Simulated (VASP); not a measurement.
# CsHS (P1) in VASP: notebook

The runs below take CsHS through single point, with PBE+D3(BJ).

Program: VASP 6.6.1. These are calculated values, not measurements. Logs are shortened: lines on timing, memory, paths and dates and some standing lists are left out, and cuts for length are marked.

### 1 The cell of the first run

The typed cell holds 24 atoms: a = 8.310 Å, b = 8.310 Å, c = 9.163 Å, α = 90.00°, β = 90.00°, γ = 90.00°.

### 2 Single point, PBE+D3(BJ)

File INCAR:

```
PREC = Accurate ; ENCUT = 520
EDIFF = 1E-6 ; ISMEAR = -1
SIGMA = 0.05 ; LREAL = Auto
LASPH = True ; NELM = 100
ALGO = Normal ; ISIF = 2
LWAVE = False ; LCHARG = False
GGA = PE ; IVDW = 12
NBANDS = 82
```

File KPOINTS:

```
Automatic mesh
0
Gamma
  1 1 1
```

File POSCAR:

```
CsHS
1.0
    8.3099230000      0.0000000000      0.0000000000
    0.0000000000      8.3099230000      0.0000000000
    0.0000000000      0.0000000000      9.1628880000
Cs H S
8 8 8
Direct
    0.4463218251     -0.0143202290      0.2899085965
   -0.0430449235      0.0460293074      0.2447263352
    0.0385683477     -0.0236584623      0.7704448641
   -0.0196512050      0.4860213506      0.2305059278
    0.0322867011      0.5257088423      0.7524701819
    0.5275500146      0.4988734553      0.7560280121
    0.5091864269      0.4930009580      0.1918281660
    0.4641799930     -0.0098677208      0.7339279930
    0.1975830582      0.2522165368     -0.0618363992
    0.4063575559      0.7030029039      0.5013375696
    0.2526256862      0.7209332746      0.1742027186
    0.2976561877      0.3367780905      0.4061492403
    0.7074433782      0.5645419338      0.5126986164
    0.7289838907      0.2501587560     -0.2118218623
    0.6315702324      0.2476316568      0.5354861917
    0.6890436891      0.7916559516      0.0900698557
    0.7499106791      0.1846106155     -0.0770281160
    0.3053096882      0.2756704244      0.0405767265
    0.3276925671      0.2378000374      0.5144338772
    0.7790084216      0.3026742847      0.5054301657
    0.2597617331      0.7627146485      0.5358572537
    0.6923770533      0.7252173095      0.5276720615
    0.8346888413      0.7692249375      0.0475177695
    0.2389913842      0.7388877129      0.0322496575
```

Potentials or basis: VASP PAW PBE potentials, release 64 (Cs_sv, H, S).

Command:

```console
$ cat potpaw_PBE.64/Cs_sv/POTCAR potpaw_PBE.64/H/POTCAR potpaw_PBE.64/S/POTCAR > POTCAR
$ mpirun -np 1 vasp_gam > vasp.out
```

OUTCAR:

```text
PREC = Accurate
   ENCUT = 520
   EDIFF = 1E-6
   ISMEAR = -1
   LREAL = Auto
   LASPH = True
   NELM = 100
   ISIF = 2
   GGA = PE
   IVDW = 12
 IVDW          = 12

 ion  position               nearest neighbor table
   1  0.446  0.986  0.290-
   2  0.957  0.046  0.245-
   3  0.039  0.976  0.770-
   4  0.980  0.486  0.231-
   5  0.032  0.526  0.752-
   6  0.528  0.499  0.756-
   7  0.509  0.493  0.192-  18 2.84
   8  0.464  0.990  0.734-
   9  0.198  0.252  0.938-  18 1.31
  10  0.406  0.703  0.501-  21 1.35
  11  0.253  0.721  0.174-  24 1.31
  12  0.298  0.337  0.406-  19 1.31
  13  0.707  0.565  0.513-  22 1.35
  14  0.729  0.250  0.788-  17 1.36
  15  0.632  0.248  0.535-  20 1.34
  16  0.689  0.792  0.090-  23 1.29
  17  0.750  0.185  0.923-  14 1.36
  18  0.305  0.276  0.041-   9 1.31   7 2.84
  19  0.328  0.238  0.514-  12 1.31
  20  0.779  0.303  0.505-  15 1.34
  21  0.260  0.763  0.536-  10 1.35
  22  0.692  0.725  0.528-  13 1.35
  23  0.835  0.769  0.048-  16 1.29
  24  0.239  0.739  0.032-  11 1.31

  LATTYP: Found a simple tetragonal cell.
 ALAT       =     8.3099230000
 C/A-ratio  =     1.1026441521

  Lattice vectors:

 A1 = (   8.3099230000,   0.0000000000,   0.0000000000)
 A2 = (   0.0000000000,   8.3099230000,   0.0000000000)
 A3 = (   0.0000000000,   0.0000000000,   9.1628880000)

Analysis of symmetry for initial positions (statically):
=====================================================================
 Subroutine PRICEL returns:
 Original cell was already a primitive cell.

 Routine SETGRP: Setting up the symmetry group for a
 simple tetragonal supercell.

 Subroutine GETGRP returns: Found  1 space group operations
 (whereof  1 operations were pure point group operations)
 out of a pool of 16 trial point group operations.

The static configuration has the point symmetry C_1 .

Analysis of symmetry for dynamics (positions and initial velocities):
=====================================================================
 Subroutine PRICEL returns:
 Original cell was already a primitive cell.

 Routine SETGRP: Setting up the symmetry group for a
 simple tetragonal supercell.

 Subroutine GETGRP returns: Found  1 space group operations
 (whereof  1 operations were pure point group operations)
 out of a pool of 16 trial point group operations.

The dynamic configuration has the point symmetry C_1 .

 Subroutine INISYM returns: Found  1 space group operations
 (whereof  1 operations are pure point group operations),
 and found     1 'primitive' translations

----------------------------------------------------------------------------------------

                                     Primitive cell

  volume of cell :     632.7416

  direct lattice vectors                    reciprocal lattice vectors
     8.309923000  0.000000000  0.000000000     0.120338058  0.000000000  0.000000000
     0.000000000  8.309923000  0.000000000     0.000000000  0.120338058  0.000000000
     0.000000000  0.000000000  9.162888000     0.000000000  0.000000000  0.109135897

  length of vectors
     8.309923000  8.309923000  9.162888000     0.120338058  0.120338058  0.109135897

  position of ions in fractional coordinates (direct lattice)
     0.446321825  0.985679771  0.289908596
     0.956955077  0.046029307  0.244726335
     0.038568348  0.976341538  0.770444864
     0.980348795  0.486021351  0.230505928
     0.032286701  0.525708842  0.752470182
     0.527550015  0.498873455  0.756028012
[... 16 lines left out ...]
     0.834688841  0.769224937  0.047517769
     0.238991384  0.738887713  0.032249658

  ion indices of the primitive-cell ions
   primitive index   ion index
                 1           1
                 2           2
                 3           3
                 4           4
                 5           5
                 6           6
[... 16 lines left out ...]
                23          23
                24          24

----------------------------------------------------------------------------------------

 KPOINTS: Automatic mesh

Automatic generation of k-mesh.
 Grid dimensions read from file:
 generate k-points for:    1    1    1

 Generating k-lattice:

  Cartesian coordinates                     Fractional coordinates (reciprocal lattice)
     0.120338058  0.000000000  0.000000000     1.000000000  0.000000000  0.000000000
     0.000000000  0.120338058  0.000000000     0.000000000  1.000000000  0.000000000
     0.000000000  0.000000000  0.109135897     0.000000000  0.000000000  1.000000000

  Length of vectors
     0.120338058  0.120338058  0.109135897

  Shift w.r.t. Gamma in fractional coordinates (k-lattice)
     0.000000000  0.000000000  0.000000000

 Subroutine IBZKPT returns following result:
 ===========================================

 Found      1 irreducible k-points:

 Following reciprocal coordinates:
            Coordinates               Weight
  0.000000  0.000000  0.000000      1.000000
   k-points           NKPTS =      1   k-points in BZ     NKDIM =      1   number of bands    NBANDS=     82
   number of dos      NEDOS =    301   number of ions     NIONS =     24
   total plane-waves  NPLWV = 286720
   dimension x,y,z NGX =    64 NGY =   64 NGZ =   70
   dimension x,y,z NGXF=   128 NGYF=  128 NGZF=  140
   ions per type =               8   8   8
   NGX,Y,Z   is equivalent  to a cutoff of  12.80, 12.80, 12.70 a.u.
   NGXF,Y,Z  is equivalent  to a cutoff of  25.61, 25.61, 25.40 a.u.
 SYSTEM =  unknown system
   PREC   = accura    normal or accurate (medium, high low for compatibility)
   ISTART =      0    job   : 0-new  1-cont  2-samecut
   ICHARG =      2    charge: 1-file 2-atom 10-const
   ISPIN  =      1    spin polarized calculation?
   LNONCOLLINEAR =      F non collinear calculations
   LSORBIT =      F    spin-orbit coupling
   LASPH  =      T    aspherical Exc in radial PAW
   ENCUT  =  520.0 eV  38.22 Ry    6.18 a.u.  15.45 15.45 17.04*2*pi/ulx,y,z
   NELM   =    100;   NELMIN=  2; NELMDL= -5     # of ELM steps
   EDIFF  = 0.1E-05   stopping-criterion for ELM
   LREAL  =      T    real-space projection
   EDIFFG = 0.1E-04   stopping-criterion for IOM
   NSW    =      0    number of steps for IOM
   IBRION =     -1    ionic relax: 0-MD 1-quasi-New 2-CG
   NFREE  =      0    steps in history (QN), initial steepest desc. (CG)
   ISIF   =      2    stress and relaxation
   ISYM   =      2    0-nonsym 1-usesym 2-fastsym
   POTIM  = 0.5000    time-step for ionic-motion
   TEBEG  =    0.0;   TEEND  =   0.0 temperature during run
   PSTRESS=    0.0 pullay stress
   NELECT =     128.0000    total number of electrons
   NUPDOWN=      -1.0000    fix difference up-down
   EMIN   =  10.00;   EMAX   =-10.00  energy-range for DOS
   EFERMI =   0.00;   METHOD = LEGACY
   ISMEAR =    -1;   SIGMA  =   0.05  broadening in eV -4-tet -1-fermi 0-gaus
   EFERMI_NEDOS =   21; number of points for ismear=-14 and -15
   IALGO  =     38    algorithm
   IMIX   =      4    mixing-type and parameters
     AMIX     =   0.40;   BMIX     =  1.00
     AMIX_MAG =   1.60;   BMIX_MAG =  1.00
  volume/ion in A,a.u.               =      26.36       177.91
  Fermi-wavevector in a.u.,A,eV,Ry     =   0.961028  1.816080 12.565998  0.923575
  Thomas-Fermi vector in A             =   2.090364
   LORBIT       =      0    0 simple, 1 ext, 2 COOP (PROOUT), +10 PAW based schemes
   GGA     = PE    functional components
   LHFCALC =     F    Hartree Fock is set to
   AEXX    =    0.0000 exact exchange contribution
   IVDW    =    12    specifies the selected vdW correction
   LEPSILON=     F    determine dielectric tensor
   LRPA    =     F    only Hartree local field effects (RPA)
 non-spin polarized calculation
  energy-cutoff  :      520.00
  volume of cell :      632.74
 maximum number of plane-waves:      8528
 NGX is ok and might be reduce to    64
   NGX = 31   NGY = 31   NGZ = 35

 number of electron     127.9999999 magnetization

 Free energy of the ion-electron system (eV)
  ---------------------------------------------------
  ext. energy  EPLUGINS =         0.00000000
  ---------------------------------------------------
  free energy    TOTEN  =       -81.12004278 eV

  energy without entropy =      -81.12004278  energy(sigma->0) =      -81.12004278

 E-fermi :   2.2468     XC(G=0):  -7.9615

 val. band max:        0.9806851762   @ k =   0.0000   0.0000   0.0000
 cond. band min:       3.9639439743   @ k =   0.0000   0.0000   0.0000
 fundamental gap:      2.9832587981
 Fermi energy:         2.2467817050

 k-point     1 :       0.0000    0.0000    0.0000
  band No.  band energies     occupation
      1     -20.1314      2.00000
      2     -20.1015      2.00000
      3     -20.0669      2.00000
      4     -20.0149      2.00000
      5     -19.9070      2.00000
      6     -19.8223      2.00000
[... 68 lines left out ...]
     75       5.5101      0.00000
     76       5.6480      0.00000
 [bands above 76 left out]

------------------------ aborting loop because EDIFF is reached ----------------------------------------

 Edisp (eV)   -3.96328

 E8    (eV) :    -1.9001

  FORCE on cell =-STRESS in cart. coord.  units (eV):
  Direction    XX          YY          ZZ          XY          YZ          ZX
  --------------------------------------------------------------------------------------
  -------------------------------------------------------------------------------------
  Total      16.71378    17.13721     4.41602     0.92220     0.50520     0.46915
  in kB      42.32130    43.39347    11.18189     2.33511     1.27922     1.18795
  external pressure =       32.30 kB  Pullay stress =        0.00 kB

 VOLUME and BASIS-vectors are now :
 -----------------------------------------------------------------------------
  energy-cutoff  :      520.00
  volume of cell :      632.74
      direct lattice vectors                 reciprocal lattice vectors
     8.309923000  0.000000000  0.000000000     0.120338058  0.000000000  0.000000000
     0.000000000  8.309923000  0.000000000     0.000000000  0.120338058  0.000000000
     0.000000000  0.000000000  9.162888000     0.000000000  0.000000000  0.109135897

 POSITION                                       TOTAL-FORCE (eV/Angst)
 -----------------------------------------------------------------------------------
      3.70890      8.19092      2.65640         0.485536     -0.277784     -0.622410
      7.95222      0.38250      2.24240         0.310109      0.047638      0.366688
      0.32050      8.11332      7.05950        -0.542717      0.164488     -0.135565
      8.14662      4.03880      2.11210         0.264283      0.027790      0.242977
      0.26830      4.36860      6.89480        -0.227106     -0.331380     -0.046941
      4.38390      4.14560      6.92740        -0.556426      0.029334      0.534396
[... 16 lines left out ...]
      6.93620      6.39220      0.43540         1.097567     -0.676263     -0.870307
      1.98600      6.14010      0.29550         0.214963      0.296225     -0.983617
 -----------------------------------------------------------------------------------
    total drift:                               -0.002424     -0.002558     -0.002746

  FREE ENERGIE OF THE ION-ELECTRON SYSTEM (eV)
  ---------------------------------------------------
  free  energy   TOTEN  =       -85.0833177905 eV

  energy  without entropy=      -85.0833177904  energy(sigma->0) =      -85.08331779
```

It took 2.1 min on 1 thread of Intel Xeon Platinum 8259CL at 2.50GHz (Skylake/Cascade Lake), shared host; peak memory 0.56 GiB.

What came out:

```
Free energy                : -85.0833 eV
Pressure                   : 3.2 GPa
Largest force              : 1.813 eV/Å
Dispersion energy per atom : -0.165 eV
```

Forces in eV/Å, atoms in the order of the input:
```
Cs   0.486 -0.278 -0.622
Cs   0.310  0.048  0.367
Cs  -0.543  0.164 -0.136
Cs   0.264  0.028  0.243
Cs  -0.227 -0.331 -0.047
Cs  -0.556  0.029  0.534
Cs   1.142  0.662  0.738
Cs   0.804  0.014  0.810
H   -0.784 -0.248 -0.623
H    0.133  0.065  0.102
H   -0.116 -0.019  0.863
H   -0.225  0.639 -0.592
H    0.202 -0.212 -0.184
H    0.368 -0.144  0.180
H   -0.318 -0.055 -0.126
H   -1.734  0.394  0.349
S    0.181  0.368  0.040
S   -0.377 -0.711  0.072
S   -0.413  0.027  0.923
S    0.518 -0.247 -0.087
S   -0.849 -0.647 -0.597
S    0.422  0.835 -0.355
S    1.098 -0.676 -0.870
S    0.215  0.296 -0.984
```

Caveat: the k points lie up to 0.76 Å⁻¹ apart; spin-orbit coupling is left out, which moves the levels of the heavy elements; forces of over 1 eV/Å act on the atoms, so gaps and moduli don't describe the material at rest.

### 3 Single point, PBE+D3(BJ)

File INCAR:

```
PREC = Accurate
ENCUT = 520
EDIFF = 1E-7
ISMEAR = -1
SIGMA = 0.05
LREAL = Auto
LASPH = True
NELM = 80
ALGO = Normal
ISIF = 2
LWAVE = False
LCHARG = False
GGA = PE
IVDW = 12
NBANDS = 82
```

File KPOINTS:

```
regular mesh
0
Gamma
  1 1 1
```

File POSCAR:

```
CsHS
1.0
    8.3099230000      0.0000000000      0.0000000000
    0.0000000000      8.3099230000      0.0000000000
    0.0000000000      0.0000000000      9.1628880000
Cs H S
8 8 8
Direct
    0.4128317434     -0.0345610904      0.3100987374
   -0.0799165046      0.0815771698      0.2355370927
    0.0564505832     -0.0439715266      0.7977834063
   -0.0219857633      0.4790537770      0.2160781623
    0.0544168700      0.5359496111      0.7590947308
    0.5422312577      0.4957205981      0.7617576467
    0.5458293657      0.5053235752      0.1725547666
    0.4601005328     -0.0171602071      0.7428989637
    0.1706875022      0.2919040285     -0.0877125203
    0.3223856587      0.6266604396      0.4410072458
    0.2086782272      0.8688889175      0.0951446749
    0.2392320603      0.4475372395      0.5555126288
    0.7992733507      0.6650723478      0.5340674250
    0.8325227562      0.1876792360     -0.2632685241
    0.6795730839      0.2793287014      0.5155798041
    0.6799220643      0.8468911204     -0.0133036658
    0.7666256354      0.1986420331     -0.1116787633
    0.2370780090      0.2016865860      0.0141440122
    0.3030593665      0.3057068038      0.5475238811
    0.8386238958      0.3007368420      0.5093154036
    0.1966805228      0.7078043924      0.4818349848
    0.7048200086      0.7907293485      0.5067288829
    0.7928593322      0.7439659790      0.0278296537
    0.2869701681      0.7359634981      0.0486309557
```

Potentials or basis: VASP PAW PBE potentials, release 64 (Cs_sv, H, S).

Command:

```console
$ cat potpaw_PBE.64/Cs_sv/POTCAR potpaw_PBE.64/H/POTCAR potpaw_PBE.64/S/POTCAR > POTCAR
$ mpirun -np 1 vasp_gam > vasp.out
```

It took 2.1 min on 1 thread of Intel Xeon Platinum 8259CL at 2.50GHz (Skylake/Cascade Lake), shared host; peak memory 0.56 GiB.

Results (log left out):

```yaml
Free_energy: -84.9969 eV
Pressure: 2.8 GPa
Largest_force: 2.305 eV/Å
Dispersion_energy_per_atom: -0.165 eV
```

Forces in eV/Å, atoms in the order of the input:
```
Cs   0.434  0.581  0.120
Cs  -0.101 -1.357 -0.116
Cs  -0.764  0.000 -0.508
Cs   0.834  0.958 -0.010
Cs  -0.812 -0.487  0.617
Cs   0.216  0.359 -0.142
Cs  -0.381 -0.735  0.745
Cs   0.612  0.082  0.100
H   -0.282  0.240 -0.376
H    1.088 -0.577 -0.320
H   -0.086 -0.260 -0.280
H   -0.464  1.240 -0.337
H    0.225 -0.382 -0.086
H   -0.939  0.589  1.594
H   -0.271 -0.040 -0.019
H   -0.342  0.368 -0.134
S    0.602 -0.039 -1.310
S    0.739 -0.038  0.889
S    0.754 -2.164 -0.249
S    0.042  0.190  0.306
S   -1.227  1.125  0.089
S   -0.229  0.316 -0.050
S    0.644 -0.068 -0.150
S   -0.290  0.100 -0.371
```

Stress tensor (GPa, compression positive):
```
 3.70 -0.66  0.02
-0.66  3.73 -0.43
 0.02 -0.43  0.83
```

Levels at points of the mesh, in eV from the Fermi level:
```tsv
k point	band 60	band 61	band 62	band 63	band 64	band 65	band 66	band 67	band 68	band 69
(0.00, 0.00, 0.00)	-1.54	-1.47	-1.44	-1.41	-1.25	1.64	2.24	2.53	2.67	2.75
```

Caveat: the k points lie up to 0.76 Å⁻¹ apart; spin-orbit coupling is left out, which moves the levels of the heavy elements; forces of over 1 eV/Å act on the atoms, so gaps and moduli don't describe the material at rest.
